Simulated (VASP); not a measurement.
Here is a VASP 6.6.1 calculation.

The input INCAR:

```
PREC     = Accurate       # precision mode
ENCUT    = 520            # plane-wave cutoff, eV
EDIFF    = 1E-6           # SCF threshold, eV
ISMEAR   = 0              # smearing method
SIGMA    = 0.15           # smearing width, eV
LREAL    = False          # projectors in reciprocal space
LASPH    = True           # aspherical terms in the spheres
NELM     = 80             # most SCF steps
ALGO     = Fast           # electronic algorithm
ISIF     = 2              # what is computed and relaxed
LWAVE    = False          # write WAVECAR
LCHARG   = True           # write CHGCAR
GGA      = PS             # functional
LELF     = True           # ELF
LVHAR    = True         
NBANDS   = 12             # bands
```

The input KPOINTS:

```
regular mesh
0
Gamma
  16 16 16
```

POSCAR

```
Y
1.0
    0.0000000000      2.5471250000      2.5471250000
    2.5471250000      0.0000000000      2.5471250000
    2.5471250000      2.5471250000      0.0000000000
Y
1
Direct
    0.0000000000      0.0000000000      0.0000000000
```

Potentials or basis: VASP PAW PBE potentials, release 64 (Y_sv).

Run with:

```bash
$ cat potpaw_PBE.64/Y_sv/POTCAR > POTCAR
$ mpirun -np 1 vasp_std > vasp.out
```

(1) Estimate the pressure.

(2) Estimate the band gap on the k mesh.

Answers

(1) -2.7 GPa.

(2) zero (an odd number of electrons rules out a gap without spin polarisation).

Caveat: the cell differs from its parent crystal (strain +0.025 along x and y, +0.025 along z); the PAW data sets were made with another functional, which shifts forces and pressure a little.

The PBEsol single point behind this needed 2.6 min (wall time) on one MPI rank of Intel Xeon 8259CL. The host was shared with other jobs, which can slow a run.
